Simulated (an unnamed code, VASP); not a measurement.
**Ga2BAs3: VASP beside the unnamed code**

```
CELL_PARAMETERS angstrom
5.30805 0.00000 0.00000
0.00000 4.12765 2.85980
0.00000 -4.12765 2.85980
ATOMIC_POSITIONS crystal
Ga 0.00000 0.49941 0.87771
Ga 0.00000 0.87771 0.49941
B 0.00000 0.94574 0.94574
As 0.50000 0.79133 0.50055
As 0.50000 0.50055 0.79133
As 0.00000 0.27832 0.27832
```

Alike in both runs: functional PBE; k mesh 3 × 4 × 4; occupations gaussian, width 0.2 eV; no spin polarisation.

The unnamed code relaxed the structure, and its values are those at the end. VASP's run is a single point on that final structure, the one shown.

```csv
,VASP,unnamed code
version,VASP 6.6.1,unnamed code
potentials or method,"VASP PAW PBE potentials, release 64 (Ga_d, B, As)","scalar-relativistic, plane waves, PAW"
plane-wave cutoff (eV),500,420
valence electrons in the cell,44,74
```

|  | VASP | unnamed code | unnamed code less VASP |
| --- | --- | --- | --- |
| gap on the k mesh at the Fermi level (eV) | none | none | - |
| pressure (GPa) | 0.2 | 0.0 | -0.19 |
| rms of the force components (eV/Å) | 0.016 | 0.028 | +0.0124 |

A gap of «none» marks a metal or a gap that the smearing closes. VASP's potentials hold 44 valence electrons a cell and the unnamed code's 74, so a difference there can come from the potentials and not from the codes.

The k mesh is coarse, so the values compare programs but aren't converged.

Cost of the runs:

|  | VASP | unnamed code |
| --- | --- | --- |
| wall time | not given | 167 s |
| run on | 1 core | 1 thread |
| processor | Intel Xeon 8259CL | Intel Xeon Platinum 8259CL (Skylake/Cascade Lake) |
| launch command | `mpirun -np 1 vasp_std > vasp.out` | `dft run input.yaml --threads 1 --pin off --max-ram 2560MiB --backend cpu --events-out ev --progress --plain --runs-dir out` |

Each run was timed once on a shared host, so it is rough. The unnamed code's time covers its whole relaxation, of 14 steps. The unnamed code was a development build. These times show the scale of the cost.
